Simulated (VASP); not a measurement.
# Zr2Br3Cl (P6/mmm) in VASP: single point with PBE

Aim: the single point of Zr2Br3Cl with PBE.

Program: VASP 6.6.1. These are calculated values, not measurements. Logs are shortened: lines on timing, memory, paths and dates and some standing lists are left out, and cuts for length are marked.

### 1 The cell of the first run

The structure is hexagonal, space group P6/mmm (No. 191). Conventional cell: a = 6.474 Å, b = 6.474 Å, c = 4.287 Å, α = 90.00°, β = 90.00°, γ = 120.00°. Within 3.8 Å of Zr (site symmetry -6m2) lie 6 Br at 2.84 Å and 3 Zr at 3.74 Å and 3 Cl at 3.74 Å. Br (site symmetry mmm) has 4 Zr at 2.84 Å and 4 Br at 3.24 Å within 3.7 Å. Within 4.9 Å of Cl (site symmetry 6/mmm) lie 6 Zr at 3.74 Å and 12 Br at 3.88 Å and 2 Cl at 4.29 Å.

The cell was generated, and may not be a known phase.

### 2 Single point, PBE, collinear spin

File INCAR:

```
PREC = Accurate
ENCUT = 520
EDIFF = 1E-7
ISMEAR = 0
SIGMA = 0.1
LREAL = F
LASPH = T
NELM = 150
ALGO = Normal
ISIF = 2
LWAVE = F
LCHARG = F
ISPIN = 2
MAGMOM = 0.31 0.31 0 0 0 0
LORBIT = 11
LMAXMIX = 4
GGA = PE
NBANDS = 39
```

File KPOINTS:

```
Automatic mesh
0
Gamma
  6 6 10
```

File POSCAR:

```
Zr2Br3Cl
1.0
    6.4736971571      0.0000000000      0.0000000000
   -3.2368485785      5.6063861944      0.0000000000
    0.0000000000      0.0000000000      4.2867412897
Zr Br Cl
2 3 1
Direct
    0.3333333333      0.6666666667      0.0000000000
    0.6666666667      0.3333333333      0.0000000000
    0.5000000000      0.0000000000      0.5000000000
    0.5000000000      0.5000000000      0.5000000000
    0.0000000000      0.5000000000      0.5000000000
    0.0000000000      0.0000000000      0.0000000000
```

Potentials or basis: VASP PAW PBE potentials, release 64 (Zr_sv, Br, Cl).

Run with:

```console
$ cat potpaw_PBE.64/Zr_sv/POTCAR potpaw_PBE.64/Br/POTCAR potpaw_PBE.64/Cl/POTCAR > POTCAR
$ mpirun -np 1 vasp_std > vasp.out
```

OUTCAR:

```text
PREC = Accurate
   ENCUT = 520
   EDIFF = 1E-7
   ISMEAR = 0
   LREAL = F
   LASPH = T
   NELM = 150
   ISIF = 2
   ISPIN = 2
   LORBIT = 11
   GGA = PE

 ion  position               nearest neighbor table
   1  0.333  0.667  0.000-   3 2.84   3 2.84   5 2.84   5 2.84   4 2.84   4 2.84   2 3.74   2 3.74
                             2 3.74
   2  0.667  0.333  0.000-   3 2.84   3 2.84   5 2.84   5 2.84   4 2.84   4 2.84   1 3.74   1 3.74
                             1 3.74
   3  0.500  0.000  0.500-   1 2.84   2 2.84   1 2.84   2 2.84
   4  0.500  0.500  0.500-   1 2.84   2 2.84   1 2.84   2 2.84
   5  0.000  0.500  0.500-   1 2.84   2 2.84   1 2.84   2 2.84
   6  0.000  0.000  0.000-

  LATTYP: Found a hexagonal cell.
 ALAT       =     6.4736971571
 C/A-ratio  =     0.6621782245

  Lattice vectors:

 A1 = (   6.4736971571,   0.0000000000,   0.0000000000)
 A2 = (  -3.2368485785,   5.6063861944,   0.0000000000)
 A3 = (   0.0000000000,   0.0000000000,   4.2867412897)

Analysis of symmetry for initial positions (statically):
=====================================================================
 Subroutine PRICEL returns:
 Original cell was already a primitive cell.

 Routine SETGRP: Setting up the symmetry group for a
 hexagonal supercell.

 Subroutine GETGRP returns: Found 24 space group operations
 (whereof 24 operations were pure point group operations)
 out of a pool of 24 trial point group operations.

The static configuration has the point symmetry D_6h.

Analysis of symmetry for dynamics (positions and initial velocities):
=====================================================================
 Subroutine PRICEL returns:
 Original cell was already a primitive cell.

 Routine SETGRP: Setting up the symmetry group for a
 hexagonal supercell.

 Subroutine GETGRP returns: Found 24 space group operations
 (whereof 24 operations were pure point group operations)
 out of a pool of 24 trial point group operations.

The dynamic configuration has the point symmetry D_6h.

Analysis of structural, dynamic, and magnetic symmetry:
=====================================================================
 Subroutine PRICEL returns:
 Original cell was already a primitive cell.

 Routine SETGRP: Setting up the symmetry group for a
 hexagonal supercell.

 Subroutine GETGRP returns: Found 24 space group operations
 (whereof 24 operations were pure point group operations)
 out of a pool of 24 trial point group operations.

The overall configuration has the point symmetry D_6h.

 Subroutine INISYM returns: Found 24 space group operations
 (whereof 24 operations are pure point group operations),
 and found     1 'primitive' translations

----------------------------------------------------------------------------------------

                                     Primitive cell

  volume of cell :     155.5832

  direct lattice vectors                    reciprocal lattice vectors
     6.473697157  0.000000000  0.000000000     0.154471236  0.089184010  0.000000000
    -3.236848579  5.606386194  0.000000000     0.000000000  0.178368019  0.000000000
     0.000000000  0.000000000  4.286741290     0.000000000  0.000000000  0.233277432

  length of vectors
     6.473697157  6.473697157  4.286741290     0.178368019  0.178368019  0.233277432

  position of ions in fractional coordinates (direct lattice)
     0.333333333  0.666666667  0.000000000
     0.666666667  0.333333333  0.000000000
     0.500000000  0.000000000  0.500000000
     0.500000000  0.500000000  0.500000000
     1.000000000  0.500000000  0.500000000
     0.000000000  0.000000000  0.000000000

  ion indices of the primitive-cell ions
   primitive index   ion index
                 1           1
                 2           2
                 3           3
                 4           4
                 5           5
                 6           6

----------------------------------------------------------------------------------------

 KPOINTS: Automatic mesh

[... 28 lines left out ...]
  0.166667  0.166667  0.000000      6.000000
  0.333333  0.166667  0.000000     12.000000
[... 16 lines left out ...]
  0.166667  0.000000  0.300000     12.000000
  0.333333 -0.000000  0.300000     12.000000
 [... further k-points ...]
   k-points           NKPTS =     42   k-points in BZ     NKDIM =     42   number of bands    NBANDS=     39
   number of dos      NEDOS =    301   number of ions     NIONS =      6
   total plane-waves  NPLWV =  73728
   dimension x,y,z NGX =    48 NGY =   48 NGZ =   32
   dimension x,y,z NGXF=    96 NGYF=   96 NGZF=   64
   ions per type =               2   3   1
   NGX,Y,Z   is equivalent  to a cutoff of  12.33, 12.33, 12.41 a.u.
   NGXF,Y,Z  is equivalent  to a cutoff of  24.65, 24.65, 24.82 a.u.
 SYSTEM =  unknown system
   PREC   = accura    normal or accurate (medium, high low for compatibility)
   ISTART =      0    job   : 0-new  1-cont  2-samecut
   ICHARG =      2    charge: 1-file 2-atom 10-const
   ISPIN  =      2    spin polarized calculation?
   LNONCOLLINEAR =      F non collinear calculations
   LSORBIT =      F    spin-orbit coupling
   LASPH  =      T    aspherical Exc in radial PAW
   ENCUT  =  520.0 eV  38.22 Ry    6.18 a.u.  12.04 12.04  7.97*2*pi/ulx,y,z
   NELM   =    150;   NELMIN=  2; NELMDL= -5     # of ELM steps
   EDIFF  = 0.1E-06   stopping-criterion for ELM
   LREAL  =      F    real-space projection
   EDIFFG = 0.1E-05   stopping-criterion for IOM
   NSW    =      0    number of steps for IOM
   IBRION =     -1    ionic relax: 0-MD 1-quasi-New 2-CG
   NFREE  =      0    steps in history (QN), initial steepest desc. (CG)
   ISIF   =      2    stress and relaxation
   ISYM   =      2    0-nonsym 1-usesym 2-fastsym
   POTIM  = 0.5000    time-step for ionic-motion
   TEBEG  =    0.0;   TEEND  =   0.0 temperature during run
   PSTRESS=    0.0 pullay stress
   NELECT =      52.0000    total number of electrons
   NUPDOWN=      -1.0000    fix difference up-down
   EMIN   =  10.00;   EMAX   =-10.00  energy-range for DOS
   EFERMI =   0.00;   METHOD = LEGACY
   ISMEAR =     0;   SIGMA  =   0.10  broadening in eV -4-tet -1-fermi 0-gaus
   EFERMI_NEDOS =   21; number of points for ismear=-14 and -15
   IALGO  =     38    algorithm
   IMIX   =      4    mixing-type and parameters
     AMIX     =   0.40;   BMIX     =  1.00
     AMIX_MAG =   1.60;   BMIX_MAG =  1.00
  volume/ion in A,a.u.               =      25.93       174.99
  Fermi-wavevector in a.u.,A,eV,Ry     =   1.136114  2.146943 17.561773  1.290754
  Thomas-Fermi vector in A             =   2.272819
   LORBIT       =     11    0 simple, 1 ext, 2 COOP (PROOUT), +10 PAW based schemes
   GGA     = PE    functional components
   LHFCALC =     F    Hartree Fock is set to
   AEXX    =    0.0000 exact exchange contribution
   IVDW    =     0    specifies the selected vdW correction
   LEPSILON=     F    determine dielectric tensor
   LRPA    =     F    only Hartree local field effects (RPA)
 spin polarized calculation
 Gauss-broadening in eV      SIGMA  =   0.10
  energy-cutoff  :      520.00
  volume of cell :      155.58
 maximum number of plane-waves:      4218
   NGX = 25   NGY = 25   NGZ = 15

 number of electron      51.9999989 magnetization       2.9068774

 Free energy of the ion-electron system (eV)
  ---------------------------------------------------
  ext. energy  EPLUGINS =         0.00000000
  ---------------------------------------------------
  free energy    TOTEN  =       -26.80544743 eV

  energy without entropy =      -26.77952240  energy(sigma->0) =      -26.79248491

 E-fermi :   5.4707     XC(G=0):  -9.3870

 val. band max:        5.4616544375   @ k =   0.3333  -0.0000   0.4000
 cond. band min:       5.4734481120   @ k =   0.0000   0.0000   0.4000
 fundamental gap:      0.0117936745
 Fermi energy:         5.4706950644

 spin component 1

 k-point     1 :       0.0000    0.0000    0.0000
  band No.  band energies     occupation
      1     -45.2673      1.00000
      2     -45.2569      1.00000
      3     -23.4098      1.00000
      4     -23.4098      1.00000
      5     -23.3444      1.00000
      6     -23.3156      1.00000
[... 973 lines left out ...]
     37      10.6785      0.00000
     38      10.8310      0.00000

 [... further k-points ...]

 spin component 2

 k-point     1 :       0.0000    0.0000    0.0000
  band No.  band energies     occupation
      1     -44.6560      1.00000
      2     -44.6464      1.00000
      3     -22.6701      1.00000
      4     -22.6579      1.00000
      5     -22.6579      1.00000
      6     -22.6402      1.00000
[... 973 lines left out ...]
     37      11.3299      0.00000
     38      11.4259      0.00000

 [... further k-points ...]

 [bands above 38 left out]

------------------------ aborting loop because EDIFF is reached ----------------------------------------

  FORCE on cell =-STRESS in cart. coord.  units (eV):
  Direction    XX          YY          ZZ          XY          YZ          ZX
  --------------------------------------------------------------------------------------
  -------------------------------------------------------------------------------------
  Total       -0.0036938     -0.0036938      0.0713717     -0.0000000      0.0000000     -0.0000000
  in kB       -0.0380379     -0.0380379      0.7349773     -0.0000000      0.0000000     -0.0000000
  external PRESSURE =       0.2196338 kB  Pullay stress =       0.0000000 kB

 VOLUME and BASIS-vectors are now :
 -----------------------------------------------------------------------------
  energy-cutoff  :      520.00
  volume of cell :      155.58
      direct lattice vectors                 reciprocal lattice vectors
     6.473697157  0.000000000  0.000000000     0.154471236  0.089184010  0.000000000
    -3.236848579  5.606386194  0.000000000     0.000000000  0.178368019  0.000000000
     0.000000000  0.000000000  4.286741290     0.000000000  0.000000000  0.233277432

 POSITION                                       TOTAL-FORCE (eV/Angst)
 -----------------------------------------------------------------------------------
     -0.00000      3.73759      0.00000        -0.000000      0.000000      0.000000
      3.23685      1.86880      0.00000         0.000000     -0.000000      0.000000
      3.23685      0.00000      2.14337        -0.000000      0.000000      0.000000
      1.61842      2.80319      2.14337        -0.000000      0.000000      0.000000
     -1.61842      2.80319      2.14337        -0.000000      0.000000      0.000000
      0.00000      0.00000      0.00000        -0.000000      0.000000      0.000000
 -----------------------------------------------------------------------------------
    total drift:                               -0.000000      0.000000      0.000000

  FREE ENERGIE OF THE ION-ELECTRON SYSTEM (eV)
  ---------------------------------------------------
  free  energy   TOTEN  =       -26.8054474286 eV

  energy  without entropy=      -26.7795223996  energy(sigma->0) =      -26.79248491

 total charge

# of ion       s       p       d       tot
------------------------------------------
    1        2.110   5.929   1.632   9.671
    2        2.110   5.929   1.632   9.671
    3        1.615   3.259   0.047   4.920
    4        1.615   3.259   0.047   4.920
    5        1.615   3.259   0.047   4.920
    6        1.604   3.462   0.000   5.066
--------------------------------------------------
tot         10.669  25.096   3.403  39.168

 magnetization (x)

# of ion       s       p       d       tot
------------------------------------------
    1        0.021   0.009   0.925   0.956
    2        0.021   0.009   0.925   0.956
    3        0.007  -0.024   0.021   0.004
    4        0.007  -0.024   0.021   0.004
    5        0.007  -0.024   0.021   0.004
    6        0.004   0.014   0.000   0.018
--------------------------------------------------
tot          0.068  -0.039   1.912   1.942
```

Wall time 14 min (1 thread of Oxide Virtual Turin-like, shared host); peak memory 0.51 GiB.

Results:

| Property | Result |
| --- | --- |
| Free energy | -26.8054 eV |
| Pressure | 0.0 GPa |
| Net moment | 2.91 μB per cell |
| Site moments | Zr +0.96; Br +0.00; Cl +0.02 μB |
| Valence electrons inside the program's atomic spheres | Zr 9.67; Br 4.92; Cl 5.07 |

Stress tensor (GPa, compression positive):
```
0.00 0.00 0.00
0.00 0.00 0.00
0.00 0.00 0.07
```

Levels at points of the mesh, in eV from the Fermi level:
Spin up:
| k point | band 23 | band 24 | band 25 | band 26 | band 27 | band 28 | band 29 | band 30 | band 31 | band 32 |
| --- | --- | --- | --- | --- | --- | --- | --- | --- | --- | --- |
| (0.00, 0.00, 0.00) | -2.31 | -2.31 | -2.00 | -0.80 | -0.80 | -0.52 | -0.52 | 0.87 | 1.00 | 1.00 |
| (0.50, 0.00, 0.00) | -2.53 | -2.08 | -1.07 | -1.01 | -0.61 | -0.34 | 0.42 | 0.57 | 0.75 | 0.86 |
| (0.00, 0.00, 0.50) | -2.77 | -2.71 | -0.86 | -0.27 | 0.17 | 0.17 | 0.30 | 0.30 | 0.74 | 0.74 |
| (0.50, 0.00, 0.50) | -2.74 | -2.32 | -0.92 | -0.46 | -0.06 | 0.23 | 0.33 | 0.76 | 1.02 | 1.14 |
Spin down:
| k point | band 22 | band 23 | band 24 | band 25 | band 26 | band 27 |
| --- | --- | --- | --- | --- | --- | --- |
| (0.00, 0.00, 0.00) | -2.29 | -2.29 | -1.99 | -1.48 | 0.18 | 0.18 |
| (0.50, 0.00, 0.00) | -3.05 | -2.50 | -2.06 | -0.14 | -0.07 | 0.37 |
| (0.00, 0.00, 0.50) | -3.16 | -2.75 | -2.69 | 0.20 | 0.54 | 0.98 |
| (0.50, 0.00, 0.50) | -3.00 | -2.67 | -2.30 | -0.04 | 0.57 | 0.86 |
